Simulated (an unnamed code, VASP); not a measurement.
**One calculation of NbWS4, two programs**

```xyz
6
Lattice="5.6885 0.0000 0.0434 0.0000 3.2765 0.0000 -1.9874 0.0000 6.7831" Properties=species:S:1:pos:R:3 pbc="T T T"
Nb    3.6751    0.0000    6.8260
W     2.8684    1.6383    0.0219
S     2.7353    1.6383    5.2497
S     4.6986    1.6383    1.6056
S    -0.0467    0.0000    5.2617
S     1.9170    0.0000    1.5508
```

Alike in both runs: functional PBE; k mesh 6 × 10 × 6; occupations gaussian, width 0.1 eV; no spin polarisation.

The unnamed code relaxed the structure, and its values are those at the end. VASP's run is a single point on that final structure, the one shown.

|  | VASP | unnamed code |
| --- | --- | --- |
| version | VASP 6.6.1 | unnamed code |
| potentials or method | VASP PAW PBE potentials, release 64 (Nb_sv, W_sv, S) | scalar-relativistic, plane waves, PAW |
| plane-wave cutoff (eV) | 520 | 420 |
| valence electrons in the cell | 51 | 51 |

The unnamed code gave:

- gap on the k mesh at the Fermi level (eV): none
- pressure (GPa): 0.0
- rms of the force components (eV/Å): 0.001

Task: What did VASP give for the same quantities?

Result: gap on the k mesh at the Fermi level (eV): none; pressure (GPa): -0.2; rms of the force components (eV/Å): 0.011.

A gap of «none» marks a metal or a gap that the smearing closes.

Spin-orbit coupling is off throughout.

How long it took:

- unnamed code: 16 min of wall time on 1 thread of an Intel Xeon at 2.5 GHz (Skylake/Cascade Lake), started by `dft run input.yaml --threads 1 --pin off --max-ram 2560MiB --backend cpu --events-out ev --progress --plain --runs-dir out`.

Each run was timed once on a host shared with other jobs, which can slow it. The unnamed code's time covers its whole relaxation, of 10 steps. The unnamed code was a development build. These times show the scale of the cost.
